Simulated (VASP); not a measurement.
**Pt4WS2 (an interface model): single point with LDA**

System: Pt4WS2 (an interface model).

```
CELL_PARAMETERS angstrom
0.00000 5.41406 0.00000
-4.68871 -2.70703 0.00000
0.00000 0.00000 24.33590
ATOMIC_POSITIONS crystal
Pt 0.00000 0.00000 0.28764
Pt 0.00000 0.50000 0.28764
Pt 0.50000 0.00000 0.28764
Pt 0.50000 0.50000 0.28764
Pt 0.33334 0.16514 0.38276
Pt 0.33180 0.66666 0.38276
Pt 0.83333 0.16667 0.38095
Pt 0.83486 0.66820 0.38276
Pt 0.66805 0.33503 0.47608
Pt 0.66497 0.83302 0.47608
Pt 0.16698 0.33195 0.47608
Pt 0.16667 0.83333 0.48355
S 0.83333 0.16667 0.57901
S 0.50000 0.50000 0.57912
S 0.16667 0.83333 0.57886
S 0.83333 0.16667 0.70797
S 0.50000 0.50000 0.70803
S 0.16667 0.83333 0.70761
W 0.16670 0.49932 0.64365
W 0.83262 0.83330 0.64365
W 0.50068 0.16738 0.64365
```

```
Program             : VASP 6.6.1
Task                : single point
Functional          : LDA
Potentials or basis : VASP PAW LDA potentials, release 64 (Pt, S, W_sv)
Cutoff              : 400 eV
k mesh              : 6 × 6 × 1
Occupations         : methfessel-paxton, width 0.1 eV
Spin                : no spin polarisation
```

```json
{
  "Largest force": "0.194 eV/Å",
  "Band gap on the k mesh": "zero (bands 99 and 100 overlap by 0.99 eV)"
}
```

Forces in eV/Å, atoms in the order of the input:
```
Pt   0.028  0.052  0.051
Pt  -0.059 -0.002  0.051
Pt   0.031 -0.050  0.051
Pt   0.000  0.000 -0.194
Pt   0.003  0.000 -0.003
Pt  -0.001 -0.003 -0.003
Pt   0.000  0.000 -0.024
Pt  -0.002  0.002 -0.003
Pt   0.001  0.006  0.020
Pt  -0.006 -0.002  0.020
Pt   0.005 -0.004  0.020
Pt   0.000  0.000  0.000
S    0.000  0.000 -0.070
S    0.000  0.000 -0.050
S    0.000  0.000 -0.083
S    0.000  0.000  0.046
S    0.000  0.000  0.037
S    0.000  0.000  0.028
W    0.010  0.013  0.035
W    0.007 -0.015  0.035
W   -0.016  0.002  0.035
```

Levels at points of the mesh, in eV from the Fermi level:
| k point | band 96 | band 97 | band 98 | band 99 | band 100 | band 101 | band 102 | band 103 |
| --- | --- | --- | --- | --- | --- | --- | --- | --- |
| (0.00, 0.00, 0.00) | 0.38 | 0.58 | 0.58 | 0.71 | 0.82 | 0.85 | 0.85 | 0.95 |
| (0.50, 0.00, 0.00) | -0.54 | -0.42 | -0.29 | -0.11 | 0.01 | 0.05 | 0.27 | 0.33 |

It took 38 min on 1 thread of Oxide Virtual Turin-like Processor (shared host), peak memory 0.52 GiB.

Caveat: spin-orbit coupling is left out, which moves the levels of the heavy elements.
